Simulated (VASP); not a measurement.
TiO2, 6 atoms in the cell. It takes space group I4_1/amd (No. 141, tetragonal). The conventional cell has a = 3.781 Å, b = 3.781 Å, c = 9.498 Å, α = 90.00°, β = 90.00°, γ = 90.00°. Within 2.6 Å of Ti (site symmetry -4m2) lie 6 O at 1.93 to 1.99 Å. Within 2.6 Å of O (site symmetry 2mm) lie 3 Ti at 1.93 to 1.99 Å and 2 O at 2.47 Å. 

```yaml
Program: VASP 6.6.1
Task: single point
Functional: PBE
Potentials_or_basis: VASP PAW PBE potentials, release 64 (Ti_sv, O)
Cutoff: 600 eV
k_mesh: 10 × 10 × 10
Occupations: gaussian, width 0.02 eV
Spin: no spin polarisation
Dipole_correction: no
Further_INCAR_settings: ALGO = Normal; EDIFF = 1e-06; NBANDS = 33
```

Potentials or basis: VASP PAW PBE potentials, release 64 (Ti_sv, O).

Run with:

```console
$ cat potpaw_PBE.64/Ti_sv/POTCAR potpaw_PBE.64/O/POTCAR > POTCAR
$ mpirun -np 1 vasp_std > vasp.out
```

Hardware: 1 thread of Oxide Virtual Turin-like Processor, on a shared host.

Q: Estimate the wall time of this run.

A: Run time: 15 min on 1 thread of Oxide Virtual Turin-like Processor, on a shared host, peak memory 0.43 GiB. Counts: scf iterations 16, k points 102.
